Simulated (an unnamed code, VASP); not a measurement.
## Cu in VASP and in the unnamed code

```
Cu
1.0
    -1.42740    1.42740    1.34108
     1.42740   -1.42740    1.34108
     2.85479    2.85479    0.00000
Cu
2
Cartesian
  -0.0739 0.0739 -0.0725
  1.5013 1.3535 1.4136
```

Change from the starting cell: mode 1 frozen in at -0.104 Å and mode 5 at -0.072 Å (largest displacements).

Alike in both runs: task single point; functional LDA; k mesh 20 × 20 × 12; occupations gaussian, width 0.15 eV; no spin polarisation.

|  | VASP | unnamed code |
| --- | --- | --- |
| version | VASP 6.6.1 | unnamed code |
| potentials or method | VASP PAW LDA potentials, release 64 (Cu) | scalar-relativistic, plane waves, PAW |
| plane-wave cutoff (eV) | 520 | 520 |
| valence electrons in the cell | 22 | 38 |

|  | VASP | unnamed code | unnamed code less VASP |
| --- | --- | --- | --- |
| gap on the k mesh at the Fermi level (eV) | none | none | - |
| pressure (GPa) | 3.0 | 0.7 | -2.31 |
| traceless stress, the component that is largest in VASP (GPa) | -1.34 | -1.36 | -0.017 |
| rms of the force components (eV/Å) | 0.278 | 0.277 | -0.0008 |

The unnamed code warns that its potentials were made for another functional, while VASP's fit it. LDA's correlation is that of Perdew and Zunger in VASP and of Perdew and Wang (1992) in the unnamed code. Atom by atom the forces differ by 0.001 eV/Å (rms over components). A gap of «none» marks a metal or a gap that the smearing closes. VASP's potentials hold 22 valence electrons a cell and the unnamed code's 38, so a difference there can come from the potentials and not from the codes.

Cost of the runs:

- unnamed code: 33 s of wall time on 2 threads of an Arm Neoverse V1, started by `dft run input.yaml --threads 2 --pin off --max-ram 4096MiB --backend cpu --events-out ev --progress --plain --runs-dir out`.

Each run was timed once on a host shared with other jobs, which can slow it. A time includes anything else that the run computed. The unnamed code was a development build. These times show the scale of the cost.
